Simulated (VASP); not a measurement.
Runs of VASP 6.6.1 on TiCo3. The structure is that of space group Pm-3m (No. 221), or close to it. The cells are those of the table. 

```tsv
spin	fixed moment (μB)	cell	gap on the mesh (eV)	pressure (GPa)	moment (μB)
collinear, ferromagnetic start	2.28	a = 3.205 Å, 4 atoms	-	133.7	2.28
off	-	a = 3.292 Å, 4 atoms	none	76.6	-
off	-	a = 3.736 Å, 4 atoms	none	(a)	-
off	-	a = 3.528 Å, 4 atoms	none	(b)	-
collinear, ferromagnetic start	6.08	a = 3.205 Å, 4 atoms	-	167.5	6.08
off	-	a = 3.374 Å, 4 atoms	none	41.4	-
collinear, ferromagnetic start	0.76	a = 3.600 Å, 4 atoms	-	-12.9	0.76
off	-	a = 3.800 Å, 4 atoms	none	-32.7	-
```

Alike in all rows: task single point; level PBEsol; potentials or basis VASP PAW PBE potentials, release 64 (Ti_sv, Co); k mesh 12 × 12 × 12; cutoff (eV) 520; smearing gaussian 0.15 eV.

Q: Estimate the missing entries.

A: (a) -28.3; (b) -0.9.

Caveats: the PAW data sets were made with another functional, which shifts forces and pressure a little; the cell stands under pressure (at least some runs); the total moment is fixed, so each spin has its own Fermi level and the state may be an excited one (at least some runs); the cell stands under tension (at least some runs).

A gap of «none» marks levels without a gap at the run's occupations.

Timing: 8 timed runs behind this (PBEsol single point; inputs of 4 atoms) needed 59 s to 4.1 min of wall time each (median 3.5 min), on one MPI rank of various AMD EPYC and Intel Xeon processors. Launch command: `mpirun -np 1 vasp_std > vasp.out`. The hosts were shared with other jobs, which can slow a run.
